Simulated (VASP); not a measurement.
**AlSn4Se8: single point with PBEsol**

System: AlSn4Se8, a slab with vacuum.

```
CELL_PARAMETERS angstrom
7.74000 0.00000 0.00000
-3.87000 6.70304 0.00000
0.00000 0.00000 15.90000
ATOMIC_POSITIONS crystal
Sn 0.98775 0.98728 0.14676
Sn 0.99640 0.50411 0.15227
Sn 0.49388 0.99920 0.14492
Sn 0.49590 0.50390 0.15080
Se 0.32769 0.17230 0.25165
Se 0.15572 0.33250 0.05626
Se 0.32767 0.67150 0.24966
Se 0.15392 0.82521 0.04990
Se 0.83377 0.17226 0.25186
Se 0.67031 0.34435 0.05337
Se 0.82645 0.65877 0.25173
Se 0.66146 0.82841 0.04908
Al 0.58094 0.17600 0.36093
```

* Program: VASP 6.6.1
* Task: single point
* Functional: PBEsol
* Potentials or basis: VASP PAW PBE potentials, release 64 (Sn_d, Se, Al)
* Cutoff: 400 eV
* k mesh: 2 × 2 × 1
* Occupations: gaussian, width 0.02 eV
* Spin: collinear spin, zero start
* Starting moments: [0.0, 0.0, 0.0, 0.0, 0.0, 0.0, 0.0, 0.0, 0.0, 0.0, 0.0, 0.0, 0.0] μB

```json
{
 "Largest force": "0.023 eV/Å",
 "Net moment": "0.00 μB per cell",
 "Valence electrons inside the program's atomic spheres": "Sn 12.17, 12.19, 12.16, 12.18; Se 3.83, 3.81, 3.84 (each value once); Al 0.75"
}
```

Forces in eV/Å, atoms in the order of the input:
```
Sn  -0.001  0.002  0.009
Sn  -0.007  0.006 -0.007
Sn   0.006  0.000  0.008
Sn   0.008  0.012  0.007
Se  -0.001  0.003  0.013
Se   0.005  0.003 -0.023
Se   0.012 -0.005  0.013
Se  -0.004 -0.001 -0.017
Se   0.005 -0.004  0.012
Se  -0.008  0.003 -0.014
Se  -0.010 -0.009  0.012
Se  -0.001 -0.007 -0.017
Al  -0.003 -0.001  0.004
```

Levels at points of the mesh, in eV from the Fermi level:
Spin up:
```
           k point  band 49  band 50  band 51  band 52  band 53  band 54  band 55  band 56  band 57  band 58
(0.00, 0.00, 0.00)    -1.14    -1.13    -0.90    -0.89    -0.86    -0.15    -0.11     0.12     0.91     2.08
(0.50, 0.00, 0.00)    -1.45    -1.26    -0.93    -0.89    -0.39     0.64     0.86     0.98     1.21     2.37
(0.00, 0.50, 0.00)    -1.59    -1.18    -0.97    -0.88    -0.46     0.86     0.93     0.98     1.15     2.42
(0.50, 0.50, 0.00)    -1.47    -1.25    -0.92    -0.89    -0.39     0.68     0.82     1.03     1.16     2.38
```
Spin down:
| k point | band 51 | band 52 | band 53 | band 54 | band 55 | band 56 |
| --- | --- | --- | --- | --- | --- | --- |
| (0.00, 0.00, 0.00) | -0.90 | -0.89 | -0.86 | -0.15 | -0.11 | 0.12 |
| (0.50, 0.00, 0.00) | -0.93 | -0.89 | -0.39 | 0.64 | 0.86 | 0.98 |
| (0.00, 0.50, 0.00) | -0.97 | -0.88 | -0.46 | 0.86 | 0.93 | 0.98 |
| (0.50, 0.50, 0.00) | -0.92 | -0.89 | -0.39 | 0.68 | 0.82 | 1.03 |

Wall time 26 min on 1 thread of Intel Xeon 8259CL, on a shared host, peak memory 0.92 GiB.

Caveat: the k points lie up to 0.47 Å⁻¹ apart; there is no dipole correction, which matters where the two faces differ; no moment was typed at the start, so none could form; the PAW data sets were made with another functional, which shifts forces and pressure a little; spin-orbit coupling is left out, which moves the levels of the heavy elements.
